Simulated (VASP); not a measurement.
# PaS (Fm-3m) in VASP: notebook, part 2 of 2

VASP 6.6.1.

## Step 4: Single point, PBEsol, collinear spin (25.29 Å³/atom)

This run uses another cell than the first one, of 25.29 Å³/atom.

INCAR reads:

```
SYSTEM = PaS
PREC = Accurate
ENCUT = 500
EDIFF = 1E-6
ISMEAR = 0
SIGMA = 0.05
LREAL = .FALSE.
LASPH = .TRUE.
NELM = 200
ALGO = Normal
ISIF = 2
LWAVE = .FALSE.
LCHARG = .TRUE.
ISPIN = 2
MAGMOM = 0.67 0
LORBIT = 11
LMAXMIX = 6
GGA = PS
LELF = .TRUE.
LVHAR = .TRUE.
NBANDS = 20
GGA_COMPAT = .FALSE.
```

KPOINTS reads:

```
Automatic mesh
0
G
  6 6 6
  0 0 0
```

POSCAR reads:

```
PaS
1.0
    0.0000000000      2.9352406374      2.9352406374
    2.9352406374      0.0000000000      2.9352406374
    2.9352406374      2.9352406374      0.0000000000
Pa S
1 1
Direct
    0.5000000000      0.5000000000      0.5000000000
    0.0000000000      0.0000000000      0.0000000000
```

Potentials or basis: VASP PAW PBE potentials, release 64 (Pa, S).

Started as:

```
cat potpaw_PBE.64/Pa/POTCAR potpaw_PBE.64/S/POTCAR > POTCAR
mpirun -np 1 vasp_std > vasp.out
```

OUTCAR:

```text
SYSTEM = PaS
   PREC = Accurate
   ENCUT = 500
   EDIFF = 1E-6
   ISMEAR = 0
   LREAL = .FALSE.
   LASPH = .TRUE.
   NELM = 200
   ISIF = 2
   ISPIN = 2
   LORBIT = 11
   GGA = PS

 ion  position               nearest neighbor table
   1  0.500  0.500  0.500-   2 2.94   2 2.94   2 2.94   2 2.94   2 2.94   2 2.94
   2  0.000  0.000  0.000-   1 2.94   1 2.94   1 2.94   1 2.94   1 2.94   1 2.94

  LATTYP: Found a face centered cubic cell.
 ALAT       =     5.8704812748

  Lattice vectors:

 A1 = (   0.0000000000,   2.9352406374,   2.9352406374)
 A2 = (   2.9352406374,   0.0000000000,   2.9352406374)
 A3 = (   2.9352406374,   2.9352406374,   0.0000000000)

Analysis of symmetry for initial positions (statically):
=====================================================================
 Subroutine PRICEL returns:
 Original cell was already a primitive cell.

 Routine SETGRP: Setting up the symmetry group for a
 face centered cubic supercell.

 Subroutine GETGRP returns: Found 48 space group operations
 (whereof 48 operations were pure point group operations)
 out of a pool of 48 trial point group operations.

The static configuration has the point symmetry O_h .

Analysis of symmetry for dynamics (positions and initial velocities):
=====================================================================
 Subroutine PRICEL returns:
 Original cell was already a primitive cell.

 Routine SETGRP: Setting up the symmetry group for a
 face centered cubic supercell.

 Subroutine GETGRP returns: Found 48 space group operations
 (whereof 48 operations were pure point group operations)
 out of a pool of 48 trial point group operations.

The dynamic configuration has the point symmetry O_h .

Analysis of structural, dynamic, and magnetic symmetry:
=====================================================================
 Subroutine PRICEL returns:
 Original cell was already a primitive cell.

 Routine SETGRP: Setting up the symmetry group for a
 face centered cubic supercell.

 Subroutine GETGRP returns: Found 48 space group operations
 (whereof 48 operations were pure point group operations)
 out of a pool of 48 trial point group operations.

The overall configuration has the point symmetry O_h .

 Subroutine INISYM returns: Found 48 space group operations
 (whereof 48 operations are pure point group operations),
 and found     1 'primitive' translations

----------------------------------------------------------------------------------------

                                     Primitive cell

  volume of cell :      50.5779

  direct lattice vectors                    reciprocal lattice vectors
     0.000000000  2.935240637  2.935240637    -0.170343785  0.170343785  0.170343785
     2.935240637  0.000000000  2.935240637     0.170343785 -0.170343785  0.170343785
     2.935240637  2.935240637  0.000000000     0.170343785  0.170343785 -0.170343785

  length of vectors
     4.151057118  4.151057118  4.151057118     0.295044090  0.295044090  0.295044090

  position of ions in fractional coordinates (direct lattice)
     0.500000000  0.500000000  0.500000000
     0.000000000  0.000000000  0.000000000

  ion indices of the primitive-cell ions
   primitive index   ion index
[... 54 lines left out ...]
   NGXF,Y,Z  is equivalent  to a cutoff of  24.03, 24.03, 24.03 a.u.
 SYSTEM =  PaS
   PREC   = accura    normal or accurate (medium, high low for compatibility)
   ISTART =      0    job   : 0-new  1-cont  2-samecut
   ICHARG =      2    charge: 1-file 2-atom 10-const
   ISPIN  =      2    spin polarized calculation?
   LNONCOLLINEAR =      F non collinear calculations
   LSORBIT =      F    spin-orbit coupling
   LASPH  =      T    aspherical Exc in radial PAW
   ENCUT  =  500.0 eV  36.75 Ry    6.06 a.u.   7.57  7.57  7.57*2*pi/ulx,y,z
   NELM   =    200;   NELMIN=  2; NELMDL= -5     # of ELM steps
   EDIFF  = 0.1E-05   stopping-criterion for ELM
   LREAL  =      F    real-space projection
   EDIFFG = 0.1E-04   stopping-criterion for IOM
   NSW    =      0    number of steps for IOM
   IBRION =     -1    ionic relax: 0-MD 1-quasi-New 2-CG
   NFREE  =      0    steps in history (QN), initial steepest desc. (CG)
   ISIF   =      2    stress and relaxation
   ISYM   =      2    0-nonsym 1-usesym 2-fastsym
   POTIM  = 0.5000    time-step for ionic-motion
   TEBEG  =    0.0;   TEEND  =   0.0 temperature during run
   PSTRESS=    0.0 pullay stress
   NELECT =      19.0000    total number of electrons
   NUPDOWN=      -1.0000    fix difference up-down
   EMIN   =  10.00;   EMAX   =-10.00  energy-range for DOS
[... 5 lines left out ...]
     AMIX     =   0.40;   BMIX     =  1.00
     AMIX_MAG =   1.60;   BMIX_MAG =  1.00
  volume/ion in A,a.u.               =      25.29       170.66
  Fermi-wavevector in a.u.,A,eV,Ry     =   1.181242  2.232224 18.984663  1.395333
  Thomas-Fermi vector in A             =   2.317519
   LORBIT       =     11    0 simple, 1 ext, 2 COOP (PROOUT), +10 PAW based schemes
   GGA     = PS    functional components
   LHFCALC =     F    Hartree Fock is set to
   AEXX    =    0.0000 exact exchange contribution
   IVDW    =     0    specifies the selected vdW correction
   LEPSILON=     F    determine dielectric tensor
   LRPA    =     F    only Hartree local field effects (RPA)
 spin polarized calculation
 Gauss-broadening in eV      SIGMA  =   0.05
  energy-cutoff  :      500.00
  volume of cell :       50.58
 maximum number of plane-waves:      1303
   NGX = 15   NGY = 15   NGZ = 15

 number of electron      18.9999998 magnetization       0.7026313

 Free energy of the ion-electron system (eV)
  ---------------------------------------------------
  ext. energy  EPLUGINS =         0.00000000
  ---------------------------------------------------
  free energy    TOTEN  =       -17.17196501 eV

  energy without entropy =      -17.16349446  energy(sigma->0) =      -17.16772974

 E-fermi :   9.1041     XC(G=0): -10.7226

 val. band max:        9.1001140660   @ k =   0.5000   0.1667   0.0000
 cond. band min:       9.1205692154   @ k =   0.1667   0.0000   0.0000
 fundamental gap:      0.0204551494
 Fermi energy:         9.1041080550

 spin component 1

 k-point     1 :       0.0000    0.0000    0.0000
  band No.  band energies     occupation
      1     -33.6601      1.00000
      2      -9.8884      1.00000
      3      -9.8884      1.00000
      4      -9.8884      1.00000
      5      -5.3672      1.00000
      6       5.1807      1.00000
[... 344 lines left out ...]
      6       4.0678      1.00000
[... 12 lines left out ...]
     19      12.7668      0.00000
     20      13.4037      0.00000
 Fermi energy:         9.1041080550

 spin component 2

 k-point     1 :       0.0000    0.0000    0.0000
  band No.  band energies     occupation
      1     -33.3349      1.00000
      2      -9.6206      1.00000
      3      -9.6206      1.00000
      4      -9.6206      1.00000
      5      -5.3532      1.00000
      6       5.2260      1.00000
[... 357 lines left out ...]
     19      12.9447      0.00000
     20      13.6382      0.00000

------------------------ aborting loop because EDIFF is reached ----------------------------------------

  FORCE on cell =-STRESS in cart. coord.  units (eV):
  Direction    XX          YY          ZZ          XY          YZ          ZX
  --------------------------------------------------------------------------------------
  -------------------------------------------------------------------------------------
  Total       -6.3823577     -6.3823577     -6.3823577      0.0000000      0.0000000     -0.0000000
  in kB     -202.1764625   -202.1764625   -202.1764625      0.0000000      0.0000000     -0.0000000
  external PRESSURE =    -202.1764625 kB  Pullay stress =       0.0000000 kB

 VOLUME and BASIS-vectors are now :
 -----------------------------------------------------------------------------
  energy-cutoff  :      500.00
  volume of cell :       50.58
      direct lattice vectors                 reciprocal lattice vectors
     0.000000000  2.935240637  2.935240637    -0.170343785  0.170343785  0.170343785
     2.935240637  0.000000000  2.935240637     0.170343785 -0.170343785  0.170343785
     2.935240637  2.935240637  0.000000000     0.170343785  0.170343785 -0.170343785

 POSITION                                       TOTAL-FORCE (eV/Angst)
 -----------------------------------------------------------------------------------
      2.93524      2.93524      2.93524        -0.000000     -0.000000     -0.000000
      0.00000      0.00000      0.00000         0.000000      0.000000      0.000000
 -----------------------------------------------------------------------------------
    total drift:                               -0.000000     -0.000000      0.000000

  FREE ENERGIE OF THE ION-ELECTRON SYSTEM (eV)
  ---------------------------------------------------
  free  energy   TOTEN  =       -17.1719650131 eV

  energy  without entropy=      -17.1634944584  energy(sigma->0) =      -17.16772974

 total charge

# of ion       s       p       d       f       tot
--------------------------------------------------
    1        2.092   5.845   1.004   1.467  10.408
    2        1.309   2.342   0.000   0.000   3.651
--------------------------------------------------
tot          3.401   8.187   1.004   1.467  14.059

 magnetization (x)

# of ion       s       p       d       f       tot
--------------------------------------------------
    1        0.005   0.009   0.058   0.526   0.598
    2       -0.002  -0.020   0.000   0.000  -0.023
--------------------------------------------------
tot          0.002  -0.011   0.058   0.526   0.575
```

OSZICAR:

```text
N       E                     dE             d eps       ncg     rms          rms(c)
DAV:   1     0.147014783729E+03    0.14701E+03   -0.74743E+03  1280   0.884E+02
DAV:   2     0.201661543706E+01   -0.14500E+03   -0.13463E+03  1316   0.220E+02
DAV:   3    -0.155564289007E+02   -0.17573E+02   -0.17022E+02  1544   0.819E+01
DAV:   4    -0.172564730633E+02   -0.17000E+01   -0.16901E+01  2124   0.214E+01
DAV:   5    -0.172701362264E+02   -0.13663E-01   -0.13641E-01  1724   0.182E+00    0.254E+01
DAV:   6    -0.171993295908E+02    0.70807E-01   -0.57601E-01  1636   0.430E+00    0.149E+01
DAV:   7    -0.172583399815E+02   -0.59010E-01   -0.69738E-01  1940   0.476E+00    0.640E+00
DAV:   8    -0.171755150157E+02    0.82825E-01   -0.33168E-01  1760   0.352E+00    0.959E-01
DAV:   9    -0.171722080546E+02    0.33070E-02   -0.11223E-02  1844   0.642E-01    0.481E-01
DAV:  10    -0.171717714484E+02    0.43661E-03   -0.81318E-04  1844   0.165E-01    0.255E-01
DAV:  11    -0.171719720789E+02   -0.20063E-03   -0.37943E-04  1840   0.109E-01    0.154E-01
DAV:  12    -0.171719756294E+02   -0.35506E-05   -0.35404E-04  1672   0.108E-01    0.530E-02
DAV:  13    -0.171719653509E+02    0.10279E-04   -0.25176E-05  2208   0.294E-02    0.166E-02
DAV:  14    -0.171719650131E+02    0.33782E-06   -0.15127E-06  1072   0.771E-03
   1 F= -.17171965E+02 E0= -.17167730E+02  d E =-.847055E-02  mag=     0.7047
```

stdout:

```text
POSCAR found type information on POSCAR PaS
 POSCAR found :  2 types and       2 ions
 scaLAPACK will be used
 -----------------------------------------------------------------------------
|                                                                             |
|                                                                             |
|     You enforced a specific xc type in the INCAR file but a different       |
|     I HOPE YOU KNOW WHAT YOU ARE DOING!                                     |
|                                                                             |
 -----------------------------------------------------------------------------

 LDA part: xc-table for (Slater+PW92), standard interpolation
 POSCAR, INCAR and KPOINTS ok, starting setup
 FFT: planning ... GRIDC
 FFT: planning ... GRID_SOFT
 FFT: planning ... GRID
 WAVECAR not read
 entering main loop
```

Run time: 76 s. Hardware: 1 thread of Intel Xeon 8259CL, shared host; peak memory 0.21 GiB.

Results:

* Free energy: -17.1720 eV
* Pressure: -20.2 GPa
* Net moment: 0.70 μB per cell
* Site moments: Pa +0.60; S -0.02 μB
* Valence electrons inside the program's atomic spheres: Pa 10.41; S 3.65

Caveat: the cell stands under tension; the PAW data sets were made with another functional, which shifts forces and pressure a little; spin-orbit coupling is left out, which moves the levels of the heavy elements.

## Step 5: Overview

```tsv
cell	gap on the mesh (eV)	pressure (GPa)	moment (μB)
a = 4.012 Å, angles 60.0°, 2 atoms	none	-14.5	0.49
a = 4.081 Å, angles 60.0°, 2 atoms	none	-18.0	0.50
a = 4.151 Å, angles 60.0°, 2 atoms	none	-20.2	0.70
```

Alike in all rows: task single point; level PBEsol; potentials or basis VASP PAW PBE potentials, release 64 (Pa, S); spin collinear; k mesh 6 × 6 × 6; cutoff (eV) 500; smearing gaussian 0.05 eV.

Caveats: the cell stands under tension; the PAW data sets were made with another functional, which shifts forces and pressure a little; spin-orbit coupling is left out, which moves the levels of the heavy elements; a moment this small can come from the mesh or the smearing (at least some runs).

Absolute energies hang on the potentials; compare differences alone.

The gap in the log of VASP goes by the Fermi energy; the results here count the filled bands.